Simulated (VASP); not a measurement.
# AlB2N3: single point with PBE

AlB2N3:

```xyz
12
Lattice="4.0752 -2.3528 0.0000 4.0752 2.3528 0.0000 0.0000 0.0000 6.7674" Properties=species:S:1:pos:R:3 pbc="T T T"
Al    4.0752   -1.4852    1.6918
Al    4.0752    1.4852    5.0755
B     2.7090    0.8567    1.6918
B     5.4414    0.8567    1.6918
B     2.7090   -0.8567    5.0755
B     5.4414   -0.8567    5.0755
N     2.5181    0.5945    5.0755
N     4.0752   -1.4175    5.0755
N     5.6324    0.5945    5.0755
N     2.5181   -0.5945    1.6918
N     4.0752    1.4175    1.6918
N     5.6324   -0.5945    1.6918
```

| Property | Result |
| --- | --- |
| Program | VASP 6.6.1 |
| Task | single point |
| Functional | PBE |
| Potentials or basis | VASP PAW PBE potentials, release 64 (Al, B, N) |
| Cutoff | 520 eV |
| k mesh | 6 × 6 × 4 |
| Occupations | gaussian, width 0.02 eV |
| Spin | no spin polarisation |

- Pressure: 0.0 GPa
- Largest force: 0.015 eV/Å
- Band gap on the k mesh: 3.47 eV (least direct gap 3.56 eV)

Forces on the atoms (eV/Å):
```
Al   0.000 -0.003  0.000
Al   0.000  0.003  0.000
B    0.000 -0.003  0.000
B    0.000 -0.003  0.000
B    0.000  0.003  0.000
B    0.000  0.003  0.000
N    0.011  0.004  0.000
N    0.000 -0.015  0.000
N   -0.011  0.004  0.000
N    0.011 -0.004  0.000
N    0.000  0.015  0.000
N   -0.011 -0.004  0.000
```

Stress tensor (GPa, compression positive):
```
 0.00  0.00  0.00
 0.00  0.00  0.00
 0.00  0.00 -0.10
```

Levels at points of the mesh, in eV from the valence-band top:
```csv
k point,band 22,band 23,band 24,band 25,band 26,band 27
"(0.00, 0.00, 0.00)",-0.26,-0.25,-0.09,3.47,3.92,4.13
"(0.50, 0.00, 0.00)",-1.43,-1.00,-0.28,4.40,4.94,5.64
"(0.50, 0.50, 0.00)",-1.41,-0.43,-0.42,4.56,4.79,5.51
"(0.00, 0.00, 0.50)",-0.24,-0.08,-0.08,3.80,3.80,4.86
"(0.50, 0.00, 0.50)",-1.47,-0.68,-0.68,4.56,4.56,6.13
"(0.50, 0.50, 0.50)",-1.41,-0.56,-0.56,4.54,4.54,5.95
```

Wall time 110 s on 1 thread of Intel(R) Xeon(R) 6975P-C (Granite Rapids) (shared host), peak memory 0.31 GiB.

A k mesh can miss the band edges.
